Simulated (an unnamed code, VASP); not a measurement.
# SiRu: VASP beside the unnamed code

The input INCAR:

```
PREC = Accurate ; ENCUT = 500
EDIFF = 1E-6 ; ISMEAR = 0
SIGMA = 0.02 ; LREAL = F
LASPH = T ; NELM = 120
ALGO = Normal ; ISIF = 2
LWAVE = F ; LCHARG = F
GGA = PE ; NBANDS = 16
GGA_COMPAT = F
```

KPOINTS

```
regular mesh
0
Gamma
  9 9 9
```

Contents of POSCAR:

```
SiRu
1.0
    2.9161240700      0.0000000000      0.0000000000
    0.0000000000      2.9161240700      0.0000000000
    0.0000000000      0.0000000000      2.9161240700
Ru Si
1 1
Direct
    0.0000000000      0.0000000000      0.0000000000
    0.5000000000      0.5000000000      0.5000000000
```

File input.yaml:

```yaml
crystal:
  lattice:
    - [2.91612407, 0.0, 0.0]
    - [0.0, 2.91612407, 0.0]
    - [0.0, 0.0, 2.91612407]
  atoms:
    - { symbol: Ru, position: [0.0, 0.0, 0.0] }
    - { symbol: Si, position: [0.5, 0.5, 0.5] }
kpoints:
  mp_grid: { grid: [9, 9, 9] }
scf:
  occupations: { method: gaussian, width: 0.02 }
hamiltonian:
  xc: pbe
  pseudopotentials: { kind: all_electron, lapw: { basis_error: 0.001 } }
output:
  forces: true
  stress: true
  eigenvalues: true
```

Alike in both runs: task single point; functional PBE; k mesh 9 × 9 × 9; occupations gaussian, width 0.02 eV; no spin polarisation.

```csv
,VASP,unnamed code
version,VASP 6.6.1,unnamed code
potentials or method,"VASP PAW PBE potentials, release 64 (Ru_pv, Si), cutoff 500 eV","all-electron LAPW, scalar-relativistic"
```

```csv
,VASP,unnamed code,unnamed code less VASP
gap on the k mesh at the Fermi level (eV),none,none,-
pressure (GPa),5.8,5.7,-0.04
```

A gap of «none» marks a metal or a gap that the smearing closes. The unnamed code ran all-electron here, and VASP with PAW potentials.

Cost of the runs:

- unnamed code: 3.1 s of wall time on 1 thread of an AMD EPYC 9R45 (Zen 5), started by `dft run input.yaml --threads 1 --pin off --max-ram 3072MiB --backend cpu --events-out ev --progress --plain --runs-dir out`.

Each run was timed once on a shared host, so it is rough. A time includes anything else that the run computed. The unnamed code was a development build. These times show the scale of the cost.
